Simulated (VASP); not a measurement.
Here is a VASP 6.6.1 calculation.

File INCAR:

```
PREC = Accurate ; ENCUT = 600
EDIFF = 1E-7 ; ISMEAR = 0
SIGMA = 0.02 ; LREAL = F
LASPH = T ; NELM = 60
ALGO = Normal ; ISIF = 3
LWAVE = F ; LCHARG = F
GGA = PE ; IBRION = 2
NSW = 80 ; EDIFFG = -0.01
```

The input KPOINTS:

```
regular mesh
0
Gamma
  1 1 1
```

The input POSCAR:

```
HgTe
1.0
    4.6554375016      0.0000000000      0.0000000000
   -2.3277187508      4.0317271421      0.0000000000
    0.0000000000      0.0000000000     10.4231886400
Hg Te
3 3
Direct
    0.3161415300      0.3161415300      0.0000000000
    0.0000000000      0.6838584700      0.6666666667
    0.6838584700      0.0000000000      0.3333333333
    0.4855709500      0.4855709500      0.5000000000
    0.0000000000      0.5144290500      0.1666666667
    0.5144290500      0.0000000000      0.8333333333
```

Potentials or basis: VASP PAW PBE potentials, release 64 (Hg, Te).

Command:

```sh
$ cat potpaw_PBE.64/Hg/POTCAR potpaw_PBE.64/Te/POTCAR > POTCAR
$ mpirun -np 1 vasp_gam > vasp.out
```

Question: What does it give for the space group after relaxing (to 0.05 Å)?

Answer: P3_121 (No. 152).

Question: Estimate the band gap on the k mesh.

Answer: 2.48 eV.

Question: Estimate the relaxed volume.

Answer: 62.33 Å³/atom.

Final structure:
```xyz
6
Lattice="7.4370 0.0000 0.0000 -3.7185 6.4406 0.0000 0.0000 0.0000 7.8073" Properties=species:S:1:pos:R:3 pbc="T T T"
Hg    0.6660    1.1535    0.0000
Hg   -3.0525    5.2871    5.2049
Hg    6.1050    0.0000    2.6024
Te    2.3774    4.1177    3.9037
Te    6.0959    2.3229    1.3012
Te    2.6822    0.0000    6.5061
```

Caveat: the k points lie up to 0.98 Å⁻¹ apart in the final cell; the volume moved by over 15 % at a fixed basis, so the end points are rough; spin-orbit coupling is left out, which moves the levels of the heavy elements. A k mesh can miss the band edges.

The PBE cell relaxation behind this (6 atoms in its input) took 13 min (wall time) on one MPI rank of Intel Xeon Platinum 8488C (Sapphire Rapids). The host was shared with other jobs.
